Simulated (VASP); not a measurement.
The system is FeCo.

```
Fe Co
1.0
     2.66240    0.00000    0.00000
     0.00000    2.66240    0.00000
     0.00000    0.00000    2.66240
Fe Co
1 1
Direct
  0.50000 0.50000 0.50000
  0.00000 0.00000 0.00000
```

Base run:

```yaml
Program: VASP 6.6.1
Functional: PBE
Potentials_or_basis: VASP PAW PBE potentials, release 64 (Fe, Co)
Cutoff: 600 eV
k_mesh: 18 × 18 × 18
Occupations: gaussian, width 0.15 eV
Spin: collinear spin, ferromagnetic start
Starting_moments: "[1.5, 1.1] μB"
Fixed_moment: 2.6 μB
```

Its results: pressure 44.0 GPa; site moments Fe +1.51; Co +1.07 μB.

Task: After a change of settings the same cell gave: pressure 36.8 GPa; site moments Fe +0.49; Co +0.80 μB. Which change was it?
A. fixed moment from 2.6 μB to 3.25 μB; moments at the start from [1.5, 1.1] to [1.88, 1.38]
B. fixed moment from 2.6 μB to 5.2 μB; moments at the start from [1.5, 1.1] to [3.0, 2.2]
C. fixed moment from 2.6 μB to 1.3 μB; moments at the start from [1.5, 1.1] to [0.75, 0.55]

Result: C.

Caveats: the cell stands under pressure; the total moment is fixed, so each spin has its own Fermi level and the state may be an excited one.

Timing: 4 timed runs behind this (PBE single point; inputs of 2 atoms) needed 3 to 4.4 min of wall time each, on one MPI rank of Intel Xeon 8259CL. Launch command: `mpirun -np 1 vasp_std > vasp.out`. The hosts were shared with other jobs, which can slow a run.
